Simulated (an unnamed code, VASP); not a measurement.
## Zn15CdS16 in VASP and in the unnamed code

The input INCAR:

```
PREC = Accurate
ENCUT = 520
EDIFF = 1E-8
ISMEAR = -1
SIGMA = 0.01
LREAL = Auto
LASPH = T
NELM = 80
ALGO = Normal
ISIF = 2
LWAVE = F
LCHARG = F
GGA = PE
LEFG = T
NBANDS = 166
KPAR = 4
```

Contents of KPOINTS:

```
Automatic mesh
0
Gamma
  3 3 2
```

File POSCAR:

```
Zn15CdS16
1.0
    7.6220000000      0.0000000000      0.0000000000
   -3.8110000000      6.6008456276      0.0000000000
    0.0000000000      0.0000000000     12.4680000000
Cd Zn S
1 15 16
Direct
    0.1666666666      0.3333333334      0.0000000000
    0.1666666666      0.3333333334      0.5000000000
    0.1666666666      0.8333333334      0.0000000000
    0.1666666666      0.8333333334      0.5000000000
    0.6666666666      0.3333333334      0.0000000000
    0.6666666666      0.3333333334      0.5000000000
    0.6666666666      0.8333333334      0.0000000000
    0.6666666666      0.8333333334      0.5000000000
    0.3333333334      0.1666666666      0.2500000000
    0.3333333334      0.1666666666      0.7500000000
    0.3333333334      0.6666666666      0.2500000000
    0.3333333334      0.6666666666      0.7500000000
    0.8333333334      0.1666666666      0.2500000000
    0.8333333334      0.1666666666      0.7500000000
    0.8333333334      0.6666666666      0.2500000000
    0.8333333334      0.6666666666      0.7500000000
    0.1666666666      0.3333333334      0.1925000000
    0.1666666666      0.3333333334      0.6925000000
    0.1666666666      0.8333333334      0.1925000000
    0.1666666666      0.8333333334      0.6925000000
    0.6666666666      0.3333333334      0.1925000000
    0.6666666666      0.3333333334      0.6925000000
    0.6666666666      0.8333333334      0.1925000000
    0.6666666666      0.8333333334      0.6925000000
    0.3333333334      0.1666666666      0.4425000000
    0.3333333334      0.1666666666      0.9425000000
    0.3333333334      0.6666666666      0.4425000000
    0.3333333334      0.6666666666      0.9425000000
    0.8333333334      0.1666666666      0.4425000000
    0.8333333334      0.1666666666      0.9425000000
    0.8333333334      0.6666666666      0.4425000000
    0.8333333334      0.6666666666      0.9425000000
```

Input for the unnamed code:

```yaml
crystal:
  lattice:
    - [7.622, 0.0, 0.0]
    - [-3.811, 6.6008456276, 0.0]
    - [0.0, 0.0, 12.468]
  atoms:
    - { symbol: Cd, position: [0.1666666666, 0.3333333334, 0.0] }
    - { symbol: Zn, position: [0.1666666666, 0.3333333334, 0.5] }
    - { symbol: Zn, position: [0.1666666666, 0.8333333334, 0.0] }
    - { symbol: Zn, position: [0.1666666666, 0.8333333334, 0.5] }
    - { symbol: Zn, position: [0.6666666666, 0.3333333334, 0.0] }
    - { symbol: Zn, position: [0.6666666666, 0.3333333334, 0.5] }
    - { symbol: Zn, position: [0.6666666666, 0.8333333334, 0.0] }
    - { symbol: Zn, position: [0.6666666666, 0.8333333334, 0.5] }
    - { symbol: Zn, position: [0.3333333334, 0.1666666666, 0.25] }
    - { symbol: Zn, position: [0.3333333334, 0.1666666666, 0.75] }
    - { symbol: Zn, position: [0.3333333334, 0.6666666666, 0.25] }
    - { symbol: Zn, position: [0.3333333334, 0.6666666666, 0.75] }
    - { symbol: Zn, position: [0.8333333334, 0.1666666666, 0.25] }
    - { symbol: Zn, position: [0.8333333334, 0.1666666666, 0.75] }
    - { symbol: Zn, position: [0.8333333334, 0.6666666666, 0.25] }
    - { symbol: Zn, position: [0.8333333334, 0.6666666666, 0.75] }
    - { symbol: S, position: [0.1666666666, 0.3333333334, 0.1925] }
    - { symbol: S, position: [0.1666666666, 0.3333333334, 0.6925] }
    - { symbol: S, position: [0.1666666666, 0.8333333334, 0.1925] }
    - { symbol: S, position: [0.1666666666, 0.8333333334, 0.6925] }
    - { symbol: S, position: [0.6666666666, 0.3333333334, 0.1925] }
    - { symbol: S, position: [0.6666666666, 0.3333333334, 0.6925] }
    - { symbol: S, position: [0.6666666666, 0.8333333334, 0.1925] }
    - { symbol: S, position: [0.6666666666, 0.8333333334, 0.6925] }
    - { symbol: S, position: [0.3333333334, 0.1666666666, 0.4425] }
    - { symbol: S, position: [0.3333333334, 0.1666666666, 0.9425] }
    - { symbol: S, position: [0.3333333334, 0.6666666666, 0.4425] }
    - { symbol: S, position: [0.3333333334, 0.6666666666, 0.9425] }
    - { symbol: S, position: [0.8333333334, 0.1666666666, 0.4425] }
    - { symbol: S, position: [0.8333333334, 0.1666666666, 0.9425] }
    - { symbol: S, position: [0.8333333334, 0.6666666666, 0.4425] }
    - { symbol: S, position: [0.8333333334, 0.6666666666, 0.9425] }
kpoints:
  mp_grid: { grid: [3, 3, 2] }
scf:
  occupations: { method: fermi_dirac, width: 0.01 }
hamiltonian:
  xc: pbe
  pseudopotentials: { kind: paw }
output:
  forces: true
  stress: true
  populations: true
  efg:
    quadrupole_moments_barn: { Zn: 0.122, S: -0.0694 }
    contact_densities: true
```

Alike in both runs: task electric field gradients; functional PBE; k mesh 3 × 3 × 2; occupations fermi-dirac, width 0.01 eV; no spin polarisation.

```csv
,VASP,unnamed code
version,VASP 6.6.1,unnamed code
potentials or method,"VASP PAW PBE potentials, release 64 (Cd, Zn, S)","plane-wave PAW, scalar-relativistic"
plane-wave cutoff (eV),520,420
valence electrons in the cell,288,296
```

The unnamed code gave:

```
gap on the k mesh at the Fermi level (eV)                     : 2.21
pressure (GPa)                                                : 4.0
traceless stress, the component that is largest in VASP (GPa) : -1.61
rms of the force components (eV/Å)                            : 0.442
size of Vzz on the site where it differs most (V/Å²)          : 43.9
```

Problem. Which values does VASP return?

Solution. gap on the k mesh at the Fermi level (eV): 2.21; pressure (GPa): 4.2; traceless stress, the component that is largest in VASP (GPa): -1.65; rms of the force components (eV/Å): 0.454; size of Vzz on the site where it differs most (V/Å²): 52.2.

Atom by atom the forces differ by 0.012 eV/Å (rms over components). With one functional, cell and mesh, what is left measures potentials, basis and numerics. VASP's potentials hold 288 valence electrons a cell and the unnamed code's 296, so a difference there can come from the potentials and not from the codes.

Time and hardware:

- unnamed code: 119 s of wall time on 1 thread of an AMD EPYC 7R43 (Zen 3), started by `dft run input.yaml --threads 1 --pin off --max-ram 3072MiB --backend cpu --events-out ev --progress --plain --runs-dir out`.

Each time is that of a single run on a host shared with other jobs, which can slow it. A run may also have computed things that aren't shown. The unnamed code was a development build.
